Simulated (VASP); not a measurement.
# Al5GaAs6 (an interface model) in VASP: notebook

Aim: see how the results for Al5GaAs6 (an interface model) move with the level of theory and the settings. Levels: PBEsol, r2SCAN. Tasks: single point.

Everything below comes from runs of VASP 6.6.1. Logs are shortened: lines on timing, memory, paths and dates and some standing lists are left out, and cuts for length are marked.

**1. The cell of the first run**

The cell holds layers of an interface, 12 atoms: a = 3.989 Å, b = 3.989 Å, c = 19.821 Å, α = 90.00°, β = 90.00°, γ = 120.00°.

**2. Single point, PBEsol**

INCAR reads:

```
PREC     = Accurate       # precision mode
ENCUT    = 400            # plane-wave cutoff, eV
EDIFF    = 1E-6           # SCF threshold, eV
ISMEAR   = -1             # smearing method
SIGMA    = 0.05           # smearing width, eV
LREAL    = F              # projectors in reciprocal space
LASPH    = T              # aspherical terms in the spheres
NELM     = 120            # most SCF steps
ALGO     = Normal         # electronic algorithm
ISIF     = 2              # what is computed and relaxed
LWAVE    = F              # write WAVECAR
LCHARG   = F              # write CHGCAR
GGA      = PS             # functional
NBANDS   = 41             # bands
GGA_COMPAT= F
```

KPOINTS reads:

```
Automatic mesh
0
Gamma
  6 6 1
```

POSCAR reads:

```
Al5GaAs6
1.0
    3.9889250000      0.0000000000      0.0000000000
   -1.9944630000      3.4545110000      0.0000000000
    0.0000000000      0.0000000000     19.8207520000
Ga Al As
1 5 6
Direct
    0.3333330000      0.6666670000      0.0001560000
    0.3333330000      0.6666670000      0.3327540000
    0.3333330000      0.6666670000      0.6664550000
    0.6666670000      0.3333330000      0.1659030000
    0.6666670000      0.3333330000      0.4996040000
    0.6666670000      0.3333330000      0.8333050000
    0.3333330000      0.6666670000      0.1241550000
    0.3333330000      0.6666670000      0.4575780000
    0.3333330000      0.6666670000      0.7912790000
    0.6666670000      0.3333330000      0.2907270000
    0.6666670000      0.3333330000      0.6244280000
    0.6666670000      0.3333330000      0.9581290000
```

Potentials or basis: VASP PAW PBE potentials, release 64 (Ga_d, Al, As).

On the command line:

```sh
$ cat potpaw_PBE.64/Ga_d/POTCAR potpaw_PBE.64/Al/POTCAR potpaw_PBE.64/As/POTCAR > POTCAR
$ mpirun -np 1 vasp_std > vasp.out
```

OUTCAR:

```text
PREC = Accurate
   ENCUT = 400
   EDIFF = 1E-6
   ISMEAR = -1
   LREAL = F
   LASPH = T
   NELM = 120
   ISIF = 2
   GGA = PS

 ion  position               nearest neighbor table
   1  0.333  0.667  0.000-  12 2.45  12 2.45  12 2.45   7 2.46
   2  0.333  0.667  0.333-  10 2.45  10 2.45  10 2.45   8 2.47
   3  0.333  0.667  0.666-  11 2.45  11 2.45  11 2.45   9 2.47
   4  0.667  0.333  0.166-   7 2.45   7 2.45   7 2.45  10 2.47
   5  0.667  0.333  0.500-   8 2.45   8 2.45   8 2.45  11 2.47
   6  0.667  0.333  0.833-   9 2.45   9 2.45   9 2.45  12 2.47
   7  0.333  0.667  0.124-   4 2.45   4 2.45   4 2.45   1 2.46
   8  0.333  0.667  0.458-   5 2.45   5 2.45   5 2.45   2 2.47
   9  0.333  0.667  0.791-   6 2.45   6 2.45   6 2.45   3 2.47
  10  0.667  0.333  0.291-   2 2.45   2 2.45   2 2.45   4 2.47
  11  0.667  0.333  0.624-   3 2.45   3 2.45   3 2.45   5 2.47
  12  0.667  0.333  0.958-   1 2.45   1 2.45   1 2.45   6 2.47

  LATTYP: Found a hexagonal cell.
 ALAT       =     3.9889250000
 C/A-ratio  =     4.9689457686

  Lattice vectors:

 A1 = (   3.9889250000,   0.0000000000,   0.0000000000)
 A2 = (  -1.9944630000,   3.4545110000,   0.0000000000)
 A3 = (   0.0000000000,   0.0000000000,  19.8207520000)

Analysis of symmetry for initial positions (statically):
=====================================================================
 Subroutine PRICEL returns:
 Original cell was already a primitive cell.

 Routine SETGRP: Setting up the symmetry group for a
 hexagonal supercell.

 Subroutine GETGRP returns: Found  6 space group operations
 (whereof  6 operations were pure point group operations)
 out of a pool of 24 trial point group operations.

The static configuration has the point symmetry C_3v.

Analysis of symmetry for dynamics (positions and initial velocities):
=====================================================================
 Subroutine PRICEL returns:
 Original cell was already a primitive cell.

 Routine SETGRP: Setting up the symmetry group for a
 hexagonal supercell.

 Subroutine GETGRP returns: Found  6 space group operations
 (whereof  6 operations were pure point group operations)
 out of a pool of 24 trial point group operations.

[... 108 lines left out ...]
   ISIF   =      2    stress and relaxation
   ISYM   =      2    0-nonsym 1-usesym 2-fastsym
   POTIM  = 0.5000    time-step for ionic-motion
   TEBEG  =    0.0;   TEEND  =   0.0 temperature during run
   PSTRESS=    0.0 pullay stress
   NELECT =      58.0000    total number of electrons
   NUPDOWN=      -1.0000    fix difference up-down
   EMIN   =  10.00;   EMAX   =-10.00  energy-range for DOS
   EFERMI =   0.00;   METHOD = LEGACY
   ISMEAR =    -1;   SIGMA  =   0.05  broadening in eV -4-tet -1-fermi 0-gaus
   EFERMI_NEDOS =   21; number of points for ismear=-14 and -15
   IALGO  =     38    algorithm
   IMIX   =      4    mixing-type and parameters
     AMIX     =   0.40;   BMIX     =  1.00
     AMIX_MAG =   1.60;   BMIX_MAG =  1.00
  volume/ion in A,a.u.               =      22.76       153.60
  Fermi-wavevector in a.u.,A,eV,Ry     =   0.976705  1.845704 12.979307  0.953952
  Thomas-Fermi vector in A             =   2.107345
   LORBIT       =      0    0 simple, 1 ext, 2 COOP (PROOUT), +10 PAW based schemes
   GGA     = PS    functional components
   LHFCALC =     F    Hartree Fock is set to
   AEXX    =    0.0000 exact exchange contribution
   IVDW    =     0    specifies the selected vdW correction
   LEPSILON=     F    determine dielectric tensor
   LRPA    =     F    only Hartree local field effects (RPA)
 non-spin polarized calculation
  energy-cutoff  :      400.00
  volume of cell :      273.13
 maximum number of plane-waves:      4997
 NGX is ok and might be reduce to    28
   NGX = 13   NGY = 13   NGZ = 65

 number of electron      58.0000006 magnetization

 Free energy of the ion-electron system (eV)
  ---------------------------------------------------
  ext. energy  EPLUGINS =         0.00000000
  ---------------------------------------------------
  free energy    TOTEN  =       -59.26441316 eV

  energy without entropy =      -59.26441227  energy(sigma->0) =      -59.26441272

 E-fermi :   4.5261     XC(G=0):  -9.2662

 val. band max:        3.9245553531   @ k =   0.0000   0.0000   0.0000
 cond. band min:       5.1114553447   @ k =   0.0000   0.0000   0.0000
 fundamental gap:      1.1868999916
 Fermi energy:         4.5260858275

 k-point     1 :       0.0000    0.0000    0.0000
  band No.  band energies     occupation
      1     -10.6934      2.00000
      2     -10.6426      2.00000
      3     -10.6426      2.00000
      4     -10.5759      2.00000
      5     -10.5759      2.00000
      6      -8.2984      2.00000
[... 297 lines left out ...]
     40       9.6137      0.00000
     41      10.1615      0.00000

------------------------ aborting loop because EDIFF is reached ----------------------------------------

  FORCE on cell =-STRESS in cart. coord.  units (eV):
  Direction    XX          YY          ZZ          XY          YZ          ZX
  --------------------------------------------------------------------------------------
  -------------------------------------------------------------------------------------
  Total        1.2320424      1.2320428     -0.5677616     -0.0000002      0.0000000     -0.0000000
  in kB        7.2272597      7.2272623     -3.3305351     -0.0000010      0.0000000     -0.0000000
  external PRESSURE =       3.7079956 kB  Pullay stress =       0.0000000 kB

 VOLUME and BASIS-vectors are now :
 -----------------------------------------------------------------------------
  energy-cutoff  :      400.00
  volume of cell :      273.13
      direct lattice vectors                 reciprocal lattice vectors
     3.988925000  0.000000000  0.000000000     0.250694109  0.144738322  0.000000000
    -1.994463000  3.454511000  0.000000000     0.000000000  0.289476571  0.000000000
     0.000000000  0.000000000 19.820752000     0.000000000  0.000000000  0.050452173

 POSITION                                       TOTAL-FORCE (eV/Angst)
 -----------------------------------------------------------------------------------
     -0.00000      2.30301      0.00309        -0.000000      0.000000      0.011378
     -0.00000      2.30301      6.59543         0.000000     -0.000000      0.056226
     -0.00000      2.30301     13.20964        -0.000000      0.000000      0.057318
      1.99446      1.15150      3.28832        -0.000000     -0.000000      0.045566
      1.99446      1.15150      9.90253        -0.000000     -0.000000      0.060713
      1.99446      1.15150     16.51673        -0.000000     -0.000000      0.026903
     -0.00000      2.30301      2.46085         0.000000     -0.000000      0.009472
     -0.00000      2.30301      9.06954         0.000000     -0.000000     -0.053853
     -0.00000      2.30301     15.68374         0.000000      0.000000     -0.046790
      1.99446      1.15150      5.76243        -0.000000      0.000000     -0.050737
      1.99446      1.15150     12.37663        -0.000000      0.000000     -0.060068
      1.99446      1.15150     18.99084         0.000000     -0.000000     -0.056129
 -----------------------------------------------------------------------------------
    total drift:                                0.001021     -0.000570      0.001366

  FREE ENERGIE OF THE ION-ELECTRON SYSTEM (eV)
  ---------------------------------------------------
  free  energy   TOTEN  =       -59.2644131614 eV

  energy  without entropy=      -59.2644122710  energy(sigma->0) =      -59.26441272
```

OSZICAR:

```text
N       E                     dE             d eps       ncg     rms          rms(c)
DAV:   1     0.258058249466E+03    0.25806E+03   -0.19389E+04   574   0.106E+03
DAV:   2    -0.258943524544E+02   -0.28395E+03   -0.26711E+03   662   0.228E+02
DAV:   3    -0.594676078058E+02   -0.33573E+02   -0.32828E+02   692   0.823E+01
DAV:   4    -0.608019934594E+02   -0.13344E+01   -0.13284E+01   761   0.173E+01
DAV:   5    -0.608312162934E+02   -0.29223E-01   -0.29208E-01   795   0.244E+00    0.789E+00
DAV:   6    -0.595410007487E+02    0.12902E+01   -0.18460E+00   762   0.838E+00    0.445E+00
DAV:   7    -0.592747247371E+02    0.26628E+00   -0.12043E+00   692   0.356E+00    0.135E+00
DAV:   8    -0.592637394503E+02    0.10985E-01   -0.10531E-01   718   0.224E+00    0.245E-01
DAV:   9    -0.592639877652E+02   -0.24831E-03   -0.71417E-03   796   0.845E-01    0.115E-01
DAV:  10    -0.592643161275E+02   -0.32836E-03   -0.86705E-04   683   0.149E-01    0.399E-02
DAV:  11    -0.592644013268E+02   -0.85199E-04   -0.12197E-04   804   0.570E-02    0.197E-02
DAV:  12    -0.592644060432E+02   -0.47165E-05   -0.13128E-05   763   0.197E-02    0.101E-02
DAV:  13    -0.592644130150E+02   -0.69717E-05   -0.99995E-06   652   0.146E-02    0.304E-03
DAV:  14    -0.592644131614E+02   -0.14647E-06   -0.27580E-07   459   0.449E-03
   1 F= -.59264413E+02 E0= -.59264413E+02  d E =-.890374E-06
```

Run time: 78 s. Hardware: 1 thread of Intel Xeon 8481C, shared host; peak memory 0.33 GiB.

Results:

```yaml
Free_energy: -59.2644 eV
Pressure: 0.4 GPa
Largest_force: 0.061 eV/Å
Band_gap_on_the_k_mesh: 1.19 eV
```

Forces in eV/Å, atoms in the order of the input:
```
Ga   0.000  0.000  0.011
Al   0.000  0.000  0.056
Al   0.000  0.000  0.057
Al   0.000  0.000  0.046
Al   0.000  0.000  0.061
Al   0.000  0.000  0.027
As   0.000  0.000  0.009
As   0.000  0.000 -0.054
As   0.000  0.000 -0.047
As   0.000  0.000 -0.051
As   0.000  0.000 -0.060
As   0.000  0.000 -0.056
```

Levels at points of the mesh, in eV from the valence-band top:
```csv
k point,band 26,band 27,band 28,band 29,band 30,band 31,band 32,band 33
"(0.00, 0.00, 0.00)",-0.31,-0.22,0.00,0.00,1.19,1.74,1.94,2.02
"(0.50, 0.00, 0.00)",-1.59,-1.48,-1.44,-1.02,1.28,1.55,1.61,1.83
```

Caveat: the PAW data sets were made with another functional, which shifts forces and pressure a little.

**3. Single point, r2SCAN**

This run uses another cell than the first one, of 22.70 Å³/atom.

POSCAR reads:

```
Al5GaAs6
1.0
    3.9889250000      0.0000000000      0.0000000000
   -1.9944630000      3.4545110000      0.0000000000
    0.0000000000      0.0000000000     19.7665430000
Ga Al As
1 5 6
Direct
    0.3333330000      0.6666670000      0.0001070000
    0.3333330000      0.6666670000      0.3329670000
    0.3333330000      0.6666670000      0.6664410000
    0.6666670000      0.3333330000      0.1661440000
    0.6666670000      0.3333330000      0.4997260000
    0.6666670000      0.3333330000      0.8330550000
    0.3333330000      0.6666670000      0.1244040000
    0.3333330000      0.6666670000      0.4576060000
    0.3333330000      0.6666670000      0.7910650000
    0.6666670000      0.3333330000      0.2908310000
    0.6666670000      0.3333330000      0.6243160000
    0.6666670000      0.3333330000      0.9578120000
```

INCAR.step1 reads:

```
SYSTEM = Al5GaAs6
  PREC = Accurate
  ENCUT = 440
  ISMEAR = -1
  SIGMA = 0.05
  LREAL = .FALSE.
  LASPH = .TRUE.
  NELM = 120
  NBANDS = 41
  GGA = PE
  ALGO = Normal
  EDIFF = 1E-5
  LWAVE = .TRUE.
  LCHARG = .FALSE.
  GGA_COMPAT = .FALSE.
```

INCAR.step2 reads:

```
SYSTEM = Al5GaAs6
  PREC = Accurate
  ENCUT = 440
  EDIFF = 1E-6
  ISMEAR = -1
  SIGMA = 0.05
  LREAL = .FALSE.
  LASPH = .TRUE.
  NELM = 120
  ALGO = Normal
  ISIF = 2
  LWAVE = .FALSE.
  LCHARG = .FALSE.
  METAGGA = R2SCAN
  LMIXTAU = .TRUE.
  NBANDS = 41
  ISTART = 1
  GGA_COMPAT = .FALSE.
```

KPOINTS reads:

```
Automatic mesh
0
G
  4 4 1
  0 0 0
```

Potentials or basis: VASP PAW PBE potentials, release 64 (Ga_d, Al, As).

On the command line:

```sh
$ cat potpaw_PBE.64/Ga_d/POTCAR potpaw_PBE.64/Al/POTCAR potpaw_PBE.64/As/POTCAR > POTCAR
$ cp INCAR.step1 INCAR
$ mpirun -np 1 vasp_std > vasp.out
$ cp INCAR.step2 INCAR
$ mpirun -np 1 vasp_std > vasp.out
```

Wall time 3.6 min (1 thread of Intel Xeon (Emerald Rapids), shared host); peak memory 0.37 GiB.

Results (log left out):

```
Free energy            : -140.0574 eV
Pressure               : 0.7 GPa
Largest force          : 0.072 eV/Å
Band gap on the k mesh : 1.70 eV
```

Forces in eV/Å, atoms in the order of the input:
```
Ga   0.000  0.000  0.012
Al   0.000  0.000 -0.005
Al   0.000  0.000 -0.007
Al   0.000  0.000 -0.015
Al   0.000  0.000  0.000
Al   0.000  0.000  0.009
As   0.000  0.000  0.049
As   0.000  0.000  0.005
As   0.000  0.000  0.010
As   0.000  0.000  0.006
As   0.000  0.000  0.008
As   0.000  0.000 -0.072
```

Stress tensor (GPa, compression positive):
```
 1.09  0.00  0.00
 0.00  1.09  0.00
 0.00  0.00 -0.11
```

Levels at points of the mesh, in eV from the valence-band top:
```csv
k point,band 25,band 26,band 27,band 28,band 29,band 30,band 31,band 32,band 33,band 34
"(0.00, 0.00, 0.00)",-0.33,-0.33,-0.23,0.00,0.00,1.70,2.33,2.57,2.58,3.26
"(0.50, 0.00, 0.00)",-1.68,-1.63,-1.54,-1.49,-1.06,1.72,2.01,2.07,2.28,2.31
```

Caveat: the k points lie up to 0.45 Å⁻¹ apart; the PAW data sets were made with another functional, which shifts forces and pressure a little.
